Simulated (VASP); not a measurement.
Set up this calculation in VASP 6.6.1, as the native input.

- Task: single point
- Functional: r2SCAN
- Potentials or basis: VASP PAW PBE potentials, release 64 (Cu, I)
- Cutoff: 660 eV
- k mesh: 6 × 6 × 6
- Occupations: gaussian, width 0.01 eV
- Spin: no spin polarisation
- Dipole correction: no
- Further INCAR settings: ALGO = Normal; EDIFF = 1e-06; NBANDS = 16

The system is CuI.

```
Cu I
1.0
     0.00000    3.04157    3.04157
     3.04157    0.00000    3.04157
     3.04157    3.04157    0.00000
Cu I
1 1
Direct
  0.25000 0.25000 0.25000
  0.00000 0.00000 0.00000
```

The input as run:

POSCAR

```
CuI
1.0
    0.0000000000      3.0415715026      3.0415715026
    3.0415715026      0.0000000000      3.0415715026
    3.0415715026      3.0415715026      0.0000000000
Cu I
1 1
Direct
    0.2500000000      0.2500000000      0.2500000000
    0.0000000000      0.0000000000      0.0000000000
```

INCAR.step1

```
SYSTEM = CuI
PREC = Accurate
ENCUT = 660
ISMEAR = 0
SIGMA = 0.01
LREAL = .False.
LASPH = .True.
NELM = 120
NBANDS = 16
GGA = PE
ALGO = Normal
EDIFF = 1E-5
LWAVE = .True.
LCHARG = .False.
GGA_COMPAT = .False.
```

INCAR.step2

```
SYSTEM = CuI
PREC = Accurate
ENCUT = 660
EDIFF = 1E-6
ISMEAR = 0
SIGMA = 0.01
LREAL = .False.
LASPH = .True.
NELM = 120
ALGO = Normal
ISIF = 2
LWAVE = .False.
LCHARG = .False.
METAGGA = R2SCAN
LMIXTAU = .True.
NBANDS = 16
ISTART = 1
GGA_COMPAT = .False.
```

KPOINTS

```
regular mesh
0
Gamma
  6 6 6
  0 0 0
```

Potentials or basis: VASP PAW PBE potentials, release 64 (Cu, I).

Run with:

```sh
$ cat potpaw_PBE.64/Cu/POTCAR potpaw_PBE.64/I/POTCAR > POTCAR
$ cp INCAR.step1 INCAR
$ mpirun -np 1 vasp_std > vasp.out
$ cp INCAR.step2 INCAR
$ mpirun -np 1 vasp_std > vasp.out
```

It gave:

* Pressure: -1.3 GPa
* Band gap on the k mesh: 1.59 eV

Caveat: the PAW data sets were made with another functional, which shifts forces and pressure a little; spin-orbit coupling is left out, which moves the levels of the heavy elements.

Wall time 97 s on 1 thread of Intel Xeon 8481C, with other jobs on the host, peak memory 0.22 GiB.
